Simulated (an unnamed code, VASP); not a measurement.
# InP: VASP beside the unnamed code

File POSCAR:

```
InP
1.0
    0.0000000000      3.0424012639      2.8530073427
    3.0424012639      0.0000000000      2.8530073427
    3.0424012639      3.0424012639      0.0000000000
In P
1 1
Direct
    0.0000000000      0.0000000000      0.0000000000
    0.2500000000      0.2500000000      0.2500000000
```

Contents of INCAR.step1:

```
PREC = Accurate ; ENCUT = 520
ISMEAR = -1 ; SIGMA = 0.02
LREAL = False ; LASPH = True
NELM = 150 ; LNONCOLLINEAR = True
MAGMOM = 0 0 0 0 0 0 ; LSORBIT = True
GGA_COMPAT = False ; NBANDS = 30
GGA = PE ; ALGO = Normal
EDIFF = 1E-4 ; LWAVE = True
LCHARG = False
```

File INCAR.step2:

```
PREC = Accurate ; ENCUT = 520
EDIFF = 1E-6 ; ISMEAR = -1
SIGMA = 0.02 ; LREAL = False
LASPH = True ; NELM = 150
ALGO = Normal ; ISIF = 2
LWAVE = False ; LCHARG = False
LNONCOLLINEAR = True ; MAGMOM = 0 0 0 0 0 0
LORBIT = 11 ; LSORBIT = True
GGA_COMPAT = False ; LORBMOM = True
METAGGA = R2SCAN ; LMIXTAU = True
NBANDS = 30 ; ISTART = 1
```

File KPOINTS:

```
Automatic mesh
0
Gamma
  8 8 8
```

Input for the unnamed code:

```yaml
crystal:
  lattice:
    - [0.0, 3.0424012639, 2.8530073427]
    - [3.0424012639, 0.0, 2.8530073427]
    - [3.0424012639, 3.0424012639, 0.0]
  atoms:
    - { symbol: In, position: [0.0, 0.0, 0.0] }
    - { symbol: P, position: [0.25, 0.25, 0.25] }
kpoints:
  mp_grid: { grid: [8, 8, 8] }
  band_path:
    path:
      - [0.0, 0.0, 0.0]
      - [-0.5, -0.5, 0.0]
      - [-0.375, -0.375, 0.25]
      - [-0.375, 0.0, 0.375]
      - [0.0, 0.0, 0.5]
      - [-0.5, -0.25, 0.25]
    npoints: 1
hamiltonian:
  xc: r2scan
scf:
  occupations: { method: fermi_dirac, width: 0.02 }
  n_extra_bands: 8
magnetization:
  noncollinear: true
  spin_orbit: true
output:
  forces: true
  stress: true
  eigenvalues: true
```

Change from the starting cell: epitaxial_xy strain +3.0%.

Alike in both runs: task single point; functional r2SCAN; k mesh 8 × 8 × 8; occupations fermi-dirac, width 0.02 eV; non-collinear spin, spin-orbit coupling.

|  | VASP | unnamed code |
| --- | --- | --- |
| version | VASP 6.6.1 | unnamed code |
| potentials or method | VASP PAW PBE potentials, release 64 (In_d, P) | plane waves, PAW |
| plane-wave cutoff (eV) | 520 | 500 |
| valence electrons in the cell | 18 | 18 |

|  | VASP | unnamed code | unnamed code less VASP |
| --- | --- | --- | --- |
| pressure (GPa) | -1.9 | -1.8 | +0.12 |
| traceless stress, the component that is largest in VASP (GPa) | 1.73 | 1.71 | -0.011 |

VASP's potentials were made for PBE, not for r2SCAN. The functional is the same, so the differences come from potentials, cutoffs and numerics.

Time and hardware:

- unnamed code: 30 s of wall time on 1 NVIDIA H100 GPU, with 2 threads of an AMD EPYC 7R13 (Zen 3).

Each time is that of a single run on a host shared with other jobs, which can slow it. A time includes anything else that the run computed. The unnamed code was a development build.
